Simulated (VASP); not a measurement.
MgS: relaxation of the atoms with PBEsol

Crystal: MgS.

```
Mg S
1.0
    -0.03242    2.82154    2.82154
     2.82154   -0.03242    2.82154
     2.82154    2.82154   -0.03242
Mg S
1 1
Direct
  0.99899 0.99899 0.99899
  0.25101 0.25101 0.25101
```

This cell differs from its parent crystal: strained cell.

- Program: VASP 6.6.1
- Task: relaxation of the atoms
- Functional: PBEsol
- Potentials or basis: VASP PAW PBE potentials, release 64 (Mg, S)
- Cutoff: 520 eV
- k mesh: 6 × 6 × 6
- Occupations: gaussian, width 0.02 eV
- Spin: no spin polarisation
- Dipole correction: no
- Further INCAR settings: ALGO = Normal; EDIFF = 1e-07; IBRION = 2; EDIFFG = -0.002; NSW = 60

| Property | Result |
| --- | --- |
| Energy gained by relaxing | 0.0 meV/atom |
| Ionic steps | 3 |
| Pressure after relaxing | -0.8 GPa |
| Band gap on the k mesh | 3.19 eV |

Stress tensor (GPa, compression positive):
```
-0.80  0.32  0.32
 0.32 -0.80  0.32
 0.32  0.32 -0.80
```

Final structure:
```
CELL_PARAMETERS angstrom
-0.03242 2.82154 2.82154
2.82154 -0.03242 2.82154
2.82154 2.82154 -0.03242
ATOMIC_POSITIONS crystal
Mg 0.99889 0.99889 0.99889
S 0.25111 0.25111 0.25111
```

Levels at points of the mesh, in eV from the valence-band top:
| k point | band 1 | band 2 | band 3 | band 4 | band 5 | band 6 | band 7 | band 8 |
| --- | --- | --- | --- | --- | --- | --- | --- | --- |
| (0.00, 0.00, 0.00) | -11.31 | -0.10 | -0.10 | 0.00 | 3.19 | 7.71 | 7.71 | 7.95 |
| (0.50, 0.00, 0.00) | -10.64 | -3.24 | -0.40 | -0.35 | 4.93 | 7.44 | 7.56 | 8.32 |
| (0.50, 0.50, 0.00) | -10.41 | -2.90 | -1.16 | -1.06 | 3.65 | 5.47 | 10.88 | 12.01 |
| (0.50, 0.50, 0.50) | -10.60 | -3.19 | -0.45 | -0.45 | 4.83 | 7.37 | 7.37 | 8.33 |

Run time: 22 s on 1 thread of Intel(R) Xeon(R) Processor (Emerald Rapids) (shared host), peak memory 0.17 GiB.

Caveat: the cell differs from its parent crystal (strained cell); the PAW data sets were made with another functional, which shifts forces and pressure a little. A k mesh can miss the band edges.
